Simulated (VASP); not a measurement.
# Sn (Pm-3m) in VASP: a series of runs

The runs below take Sn through single point, with LDA.

Program: VASP 6.6.1. These are calculated values, not measurements. Logs are shortened: lines on timing, memory, paths and dates and some standing lists are left out, and cuts for length are marked.

### 1 The cell of the first run

Symmetry: Pm-3m, No. 221, cubic system. Conventional cell: a = 3.003 Å, b = 3.003 Å, c = 3.003 Å, α = 90.00°, β = 90.00°, γ = 90.00°. Sn (site symmetry m-3m) has 6 Sn at 3.00 Å within 4.0 Å.

This isn't the form of Sn at room conditions, which is tetragonal (white tin).

### 2 Single point, LDA

INCAR reads:

```
PREC = Accurate
ENCUT = 500
EDIFF = 1E-6
ISMEAR = 1
SIGMA = 0.05
LREAL = F
LASPH = T
NELM = 120
ALGO = Normal
ISIF = 2
LWAVE = F
LCHARG = F
NBANDS = 13
GGA_COMPAT = F
```

KPOINTS reads:

```
regular mesh
0
Gamma
  15 15 15
```

POSCAR reads:

```
Sn
1.0
    3.0033362232      0.0000000000      0.0000000000
    0.0000000000      3.0033362232      0.0000000000
    0.0000000000      0.0000000000      3.0033362232
Sn
1
Direct
    0.0000000000      0.0000000000      0.0000000000
```

Potentials or basis: VASP PAW LDA potentials, release 64 (Sn_d).

On the command line:

```bash
$ cat potpaw_LDA.64/Sn_d/POTCAR > POTCAR
$ mpirun -np 1 vasp_std > vasp.out
```

OUTCAR:

```text
PREC = Accurate
   ENCUT = 500
   EDIFF = 1E-6
   ISMEAR = 1
   LREAL = F
   LASPH = T
   NELM = 120
   ISIF = 2

 ion  position               nearest neighbor table
   1  0.000  0.000  0.000-

  LATTYP: Found a simple cubic cell.
 ALAT       =     3.0033362232

  Lattice vectors:

 A1 = (   3.0033362232,   0.0000000000,   0.0000000000)
 A2 = (   0.0000000000,   3.0033362232,   0.0000000000)
 A3 = (   0.0000000000,   0.0000000000,   3.0033362232)

Analysis of symmetry for initial positions (statically):
=====================================================================
 Subroutine PRICEL returns:
 Original cell was already a primitive cell.

 Routine SETGRP: Setting up the symmetry group for a
 simple cubic supercell.

 Subroutine GETGRP returns: Found 48 space group operations
 (whereof 48 operations were pure point group operations)
 out of a pool of 48 trial point group operations.

The static configuration has the point symmetry O_h .

Analysis of symmetry for dynamics (positions and initial velocities):
=====================================================================
 Subroutine PRICEL returns:
 Original cell was already a primitive cell.

 Routine SETGRP: Setting up the symmetry group for a
 simple cubic supercell.

 Subroutine GETGRP returns: Found 48 space group operations
 (whereof 48 operations were pure point group operations)
 out of a pool of 48 trial point group operations.

The dynamic configuration has the point symmetry O_h .

 Subroutine INISYM returns: Found 48 space group operations
 (whereof 48 operations are pure point group operations),
 and found     1 'primitive' translations

----------------------------------------------------------------------------------------

                                     Primitive cell

  volume of cell :      27.0902

  direct lattice vectors                    reciprocal lattice vectors
     3.003336223  0.000000000  0.000000000     0.332963054  0.000000000  0.000000000
     0.000000000  3.003336223  0.000000000     0.000000000  0.332963054  0.000000000
     0.000000000  0.000000000  3.003336223     0.000000000  0.000000000  0.332963054

  length of vectors
     3.003336223  3.003336223  3.003336223     0.332963054  0.332963054  0.332963054

  position of ions in fractional coordinates (direct lattice)
     0.000000000  0.000000000  0.000000000

  ion indices of the primitive-cell ions
   primitive index   ion index
                 1           1

----------------------------------------------------------------------------------------

 KPOINTS: regular mesh

Automatic generation of k-mesh.
 Grid dimensions read from file:
 generate k-points for:   15   15   15

 Generating k-lattice:

  Cartesian coordinates                     Fractional coordinates (reciprocal lattice)
     0.022197537  0.000000000  0.000000000     0.066666667  0.000000000  0.000000000
     0.000000000  0.022197537  0.000000000     0.000000000  0.066666667  0.000000000
     0.000000000  0.000000000  0.022197537     0.000000000  0.000000000  0.066666667

  Length of vectors
     0.022197537  0.022197537  0.022197537

  Shift w.r.t. Gamma in fractional coordinates (k-lattice)
     0.000000000  0.000000000  0.000000000

 Subroutine IBZKPT returns following result:
 ===========================================

 Found    120 irreducible k-points:

 Following reciprocal coordinates:
            Coordinates               Weight
  0.000000  0.000000  0.000000      1.000000
  0.066667  0.000000  0.000000      6.000000
  0.133333  0.000000  0.000000      6.000000
  0.200000  0.000000  0.000000      6.000000
  0.266667  0.000000  0.000000      6.000000
  0.333333  0.000000  0.000000      6.000000
[... 16 lines left out ...]
  0.266667  0.200000  0.000000     24.000000
  0.333333  0.200000  0.000000     24.000000
 [... further k-points ...]
   k-points           NKPTS =    120   k-points in BZ     NKDIM =    120   number of bands    NBANDS=     13
   number of dos      NEDOS =    301   number of ions     NIONS =      1
   total plane-waves  NPLWV =  13824
   dimension x,y,z NGX =    24 NGY =   24 NGZ =   24
   dimension x,y,z NGXF=    48 NGYF=   48 NGZF=   48
   ions per type =               1
   NGX,Y,Z   is equivalent  to a cutoff of  13.28, 13.28, 13.28 a.u.
   NGXF,Y,Z  is equivalent  to a cutoff of  26.57, 26.57, 26.57 a.u.
 SYSTEM =  unknown system
   PREC   = accura    normal or accurate (medium, high low for compatibility)
   ISTART =      0    job   : 0-new  1-cont  2-samecut
   ICHARG =      2    charge: 1-file 2-atom 10-const
   ISPIN  =      1    spin polarized calculation?
   LNONCOLLINEAR =      F non collinear calculations
   LSORBIT =      F    spin-orbit coupling
   LASPH  =      T    aspherical Exc in radial PAW
   ENCUT  =  500.0 eV  36.75 Ry    6.06 a.u.   5.48  5.48  5.48*2*pi/ulx,y,z
   NELM   =    120;   NELMIN=  2; NELMDL= -5     # of ELM steps
   EDIFF  = 0.1E-05   stopping-criterion for ELM
   LREAL  =      F    real-space projection
   EDIFFG = 0.1E-04   stopping-criterion for IOM
   NSW    =      0    number of steps for IOM
   IBRION =     -1    ionic relax: 0-MD 1-quasi-New 2-CG
   NFREE  =      0    steps in history (QN), initial steepest desc. (CG)
   ISIF   =      2    stress and relaxation
   ISYM   =      2    0-nonsym 1-usesym 2-fastsym
   POTIM  = 0.5000    time-step for ionic-motion
   TEBEG  =    0.0;   TEEND  =   0.0 temperature during run
   PSTRESS=    0.0 pullay stress
   NELECT =      14.0000    total number of electrons
   NUPDOWN=      -1.0000    fix difference up-down
   EMIN   =  10.00;   EMAX   =-10.00  energy-range for DOS
   EFERMI =   0.00;   METHOD = LEGACY
   ISMEAR =     1;   SIGMA  =   0.05  broadening in eV -4-tet -1-fermi 0-gaus
   EFERMI_NEDOS =   21; number of points for ismear=-14 and -15
   IALGO  =     38    algorithm
   IMIX   =      4    mixing-type and parameters
     AMIX     =   0.40;   BMIX     =  1.00
     AMIX_MAG =   1.60;   BMIX_MAG =  1.00
  volume/ion in A,a.u.               =      27.09       182.81
  Fermi-wavevector in a.u.,A,eV,Ry     =   1.313752  2.482632 23.482916  1.725946
  Thomas-Fermi vector in A             =   2.444053
   LORBIT       =      0    0 simple, 1 ext, 2 COOP (PROOUT), +10 PAW based schemes
   GGA     = CA    functional components
   LHFCALC =     F    Hartree Fock is set to
   AEXX    =    0.0000 exact exchange contribution
   IVDW    =     0    specifies the selected vdW correction
   LEPSILON=     F    determine dielectric tensor
   LRPA    =     F    only Hartree local field effects (RPA)
 non-spin polarized calculation
 Methfessel and Paxton  Order N= 1 SIGMA  =   0.05
  energy-cutoff  :      500.00
  volume of cell :       27.09
 maximum number of plane-waves:       715
 NGX is ok and might be reduce to    24

 number of electron      14.0000003 magnetization

 Free energy of the ion-electron system (eV)
  ---------------------------------------------------
  ext. energy  EPLUGINS =         0.00000000
  ---------------------------------------------------
  free energy    TOTEN  =        -4.44999821 eV

  energy without entropy =       -4.44970157  energy(sigma->0) =       -4.44989933

 E-fermi :   7.6141     XC(G=0): -10.5121

 val. band max:        7.5980457601   @ k =   0.4667   0.4000   0.2667
 cond. band min:       7.6158826792   @ k =   0.2667   0.2667   0.0667
 fundamental gap:      0.0178369191
 Fermi energy:         7.6141313470

 k-point     1 :       0.0000    0.0000    0.0000
  band No.  band energies     occupation
      1     -13.9527      2.00000
      2     -13.9527      2.00000
      3     -13.4809      2.00000
      4     -13.4809      2.00000
      5     -13.4809      2.00000
      6      -3.5664      2.00000
      7      13.1691      0.00000
      8      13.1691      0.00000
      9      13.1691      0.00000
     10      16.6694      0.00000
     11      16.6694      0.00000
     12      18.1345      0.00000
     13      28.1036      0.00000

 k-point     2 :       0.0667    0.0000    0.0000
  band No.  band energies     occupation
      1     -13.9517      2.00000
      2     -13.9369      2.00000
      3     -13.4863      2.00000
      4     -13.4863      2.00000
      5     -13.4804      2.00000
      6      -3.4915      2.00000
      7      12.1679      0.00000
      8      13.2507      0.00000
      9      13.2507      0.00000
     10      16.7224      0.00000
     11      17.2847      0.00000
     12      18.6774      0.00000
     13      27.4772      0.00000

 k-point     3 :       0.1333    0.0000    0.0000
  band No.  band energies     occupation
      1     -13.9487      2.00000
      2     -13.8921      2.00000
      3     -13.5015      2.00000
      4     -13.5015      2.00000
      5     -13.4792      2.00000
      6      -3.2666      2.00000
      7      10.3816      0.00000
      8      13.4914      0.00000
      9      13.4914      0.00000
     10      16.8821      0.00000
     11      17.7080      0.00000
     12      20.5078      0.00000
     13      26.2035      0.00000
[... 305 lines left out ...]
 k-point    23 :       0.2667    0.2000    0.0000
  band No.  band energies     occupation
      1     -13.8639      2.00000
      2     -13.6851      2.00000
      3     -13.6021      2.00000
      4     -13.5450      2.00000
      5     -13.5172      2.00000
      6      -1.7047      2.00000
      7       7.3982      2.00000
      8       9.7581      0.00000
      9      15.1104      0.00000
     10      18.0894      0.00000
     11      18.7768      0.00000
     12      23.5807      0.00000
     13      24.6524      0.00000

 k-point    24 :       0.3333    0.2000    0.0000
  band No.  band energies     occupation
      1     -13.8544      2.00000
      2     -13.6300      2.00000
      3     -13.6148      2.00000
      4     -13.5690      2.00000
      5     -13.5149      2.00000
      6      -1.0600      2.00000
      7       5.8183      2.00000
      8      10.3259      0.00000
      9      15.6979      0.00000
     10      16.9964      0.00000
     11      18.9819      0.00000
     12      23.0799      0.00000
     13      23.8005      0.00000

 [... further k-points ...]

------------------------ aborting loop because EDIFF is reached ----------------------------------------

  FORCE on cell =-STRESS in cart. coord.  units (eV):
  Direction    XX          YY          ZZ          XY          YZ          ZX
  --------------------------------------------------------------------------------------
  -------------------------------------------------------------------------------------
  Total        0.0094963      0.0094963      0.0094963     -0.0000000      0.0000000     -0.0000000
  in kB        0.5616330      0.5616330      0.5616330     -0.0000000      0.0000000     -0.0000000
  external PRESSURE =       0.5616330 kB  Pullay stress =       0.0000000 kB

 VOLUME and BASIS-vectors are now :
 -----------------------------------------------------------------------------
  energy-cutoff  :      500.00
  volume of cell :       27.09
      direct lattice vectors                 reciprocal lattice vectors
     3.003336223  0.000000000  0.000000000     0.332963054  0.000000000  0.000000000
     0.000000000  3.003336223  0.000000000     0.000000000  0.332963054  0.000000000
     0.000000000  0.000000000  3.003336223     0.000000000  0.000000000  0.332963054

 POSITION                                       TOTAL-FORCE (eV/Angst)
 -----------------------------------------------------------------------------------
      0.00000      0.00000      0.00000         0.000000      0.000000      0.000000
 -----------------------------------------------------------------------------------
    total drift:                                0.000000     -0.000000      0.000000

  FREE ENERGIE OF THE ION-ELECTRON SYSTEM (eV)
  ---------------------------------------------------
  free  energy   TOTEN  =        -4.4499982126 eV

  energy  without entropy=       -4.4497015708  energy(sigma->0) =       -4.44989933
```

It took 19 s on 1 thread of Intel Xeon 8481C, shared host; peak memory 0.15 GiB.

Results:

```
Free energy            : -4.4500 eV
Pressure               : 0.1 GPa
Band gap on the k mesh : zero (bands 7 and 8 overlap by 7.64 eV)
```

Caveat: spin-orbit coupling is left out, which moves the levels of the heavy elements.

### 3 Single point, LDA

This run uses another cell than the first one, of 26.82 Å³/atom.

INCAR reads:

```
SYSTEM = Sn
  PREC = Accurate
  ENCUT = 500
  EDIFF = 1E-6
  ISMEAR = 1
  SIGMA = 0.05
  LREAL = .FALSE.
  LASPH = .TRUE.
  NELM = 120
  ALGO = Normal
  ISIF = 2
  LWAVE = .FALSE.
  LCHARG = .FALSE.
  NBANDS = 13
  GGA_COMPAT = .FALSE.
```

KPOINTS reads:

```
Automatic mesh
0
G
  15 15 15
  0 0 0
```

POSCAR reads:

```
Sn
1.0
    2.9932915454      0.0000000000      0.0000000000
    0.0000000000      2.9932915454      0.0000000000
    0.0000000000      0.0000000000      2.9932915454
Sn
1
Direct
    0.0000000000      0.0000000000      0.0000000000
```

Potentials or basis: VASP PAW LDA potentials, release 64 (Sn_d).

On the command line:

```bash
$ cat potpaw_LDA.64/Sn_d/POTCAR > POTCAR
$ mpirun -np 1 vasp_std > vasp.out
```

Wall time 15 s (1 thread of Intel Xeon 8481C, shared host); peak memory 0.15 GiB.

The run converged. Its results:

| Property | Result |
| --- | --- |
| Free energy | -4.4494 eV |
| Pressure | 0.6 GPa |
| Band gap on the k mesh | zero (bands 7 and 8 overlap by 7.70 eV) |

Levels at points of the mesh, in eV from the Fermi level:
```tsv
k point	band 4	band 5	band 6	band 7	band 8	band 9	band 10	band 11
(0.00, 0.00, 0.00)	-21.10	-21.10	-11.26	5.59	5.59	5.59	9.10	9.10
```

Caveat: spin-orbit coupling is left out, which moves the levels of the heavy elements.
